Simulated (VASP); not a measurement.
# CoPtO2: relaxation of cell and atoms with PBE

CoPtO2:

```
Co Pt O
1.0
     1.41227    0.81537    5.93939
    -1.41227    0.81537    5.93939
     0.00000   -1.63075    5.93939
Co Pt O
1 1 2
Direct
  0.50000 0.50000 0.50000
  0.00000 0.00000 0.00000
  0.88776 0.88776 0.88776
  0.11224 0.11224 0.11224
```

* Program: VASP 6.6.1
* Task: relaxation of cell and atoms
* Functional: PBE
* Potentials or basis: VASP PAW PBE potentials, release 64 (Co, Pt, O)
* Cutoff: 600 eV
* k mesh: 18 × 18 × 18
* Occupations: gaussian, width 0.1 eV
* Spin: no spin polarisation
* Dipole correction: no
* Further INCAR settings: ALGO = Normal; EDIFF = 1e-06; IBRION = 2; EDIFFG = -0.002; NSW = 100; ISIF = 3

```json
{"Relaxed volume": "10.51 Å³/atom", "Relaxed cell": "a = 6.188 Å, b = 6.188 Å, c = 6.188 Å, α = 26.65°, β = 26.65°, γ = 26.65°", "Space group after relaxing (to 0.1 Å)": "R-3m (No. 166)", "Energy gained by relaxing": "4.5 meV/atom", "Ionic steps": "12", "Pressure after relaxing": "0.0 GPa", "Band gap on the k mesh": "zero (an odd number of electrons rules out a gap without spin polarisation)"}
```

The path:
| step | energy change (eV) | largest force (eV/Å) | pressure (GPa) | volume (Å³) |
| --- | --- | --- | --- | --- |
| 1 | 0.0000 | 0.0936 | 5.93 | 41.04 |
| 2 | 0.0130 | 0.1205 | -6.96 | 43.33 |
| 3 | -0.0174 | 0.0046 | -0.02 | 42.00 |
| 4 | -0.0181 | 0.0621 | 0.04 | 42.03 |
| 5 | -0.0181 | 0.0540 | 0.04 | 42.03 |
| 6 | -0.0182 | 0.0022 | 0.02 | 42.04 |
| 7 | -0.0182 | 0.0008 | 0.06 | 42.05 |
| 8 | -0.0182 | 0.0040 | -0.06 | 42.05 |
| 9 | -0.0182 | 0.0009 | -0.13 | 42.05 |
| 10 | -0.0182 | 0.0137 | 0.22 | 42.00 |
| 11 | -0.0182 | 0.0034 | 0.09 | 42.04 |
| 12 | -0.0182 | 0.0017 | -0.02 | 42.04 |

Final structure:
```cif
data_structure
_symmetry_space_group_name_H-M 'P 1'
_symmetry_Int_Tables_number 1
_cell_length_a 6.1885
_cell_length_b 6.1885
_cell_length_c 6.1885
_cell_angle_alpha 26.652
_cell_angle_beta 26.652
_cell_angle_gamma 26.652
_cell_volume 42.04
loop_
_atom_site_label
_atom_site_type_symbol
_atom_site_fract_x
_atom_site_fract_y
_atom_site_fract_z
_atom_site_occupancy
Co1 Co 0.50000 0.50000 0.50000 1
Pt1 Pt 0.00000 0.00000 0.00000 1
O1 O 0.88772 0.88772 0.88772 1
O2 O 0.11228 0.11228 0.11228 1
```

Levels at points of the mesh, in eV from the Fermi level:
```csv
k point,band 12,band 13,band 14,band 15,band 16,band 17,band 18,band 19
"(0.00, 0.00, 0.00)",-1.86,-1.86,-1.54,-1.54,-1.45,1.83,1.83,2.73
"(0.50, 0.00, 0.00)",-1.36,-1.21,-0.98,0.05,0.98,1.29,1.30,2.58
"(0.50, 0.50, 0.00)",-1.76,-1.21,-1.01,0.05,0.14,1.71,2.16,2.59
"(0.50, 0.50, 0.50)",-1.79,-1.79,-0.85,-0.69,-0.69,1.40,1.40,3.97
```

Wall time 2.5 h on 1 thread of Intel(R) Xeon(R) Platinum 8488C (Sapphire Rapids), with other jobs on the host, peak memory 0.9 GiB.

Caveat: spin-orbit coupling is left out, which moves the levels of the heavy elements; an odd number of electrons without spin polarisation forces a metal; a magnetic or distorted state may lie lower; the run has no spin polarisation; semilocal functionals often make such compounds metallic where correlation or magnetic order opens a gap, which also shifts bond lengths. Spin polarisation is off, so any magnetic state and its effect on volume and gap are missing.
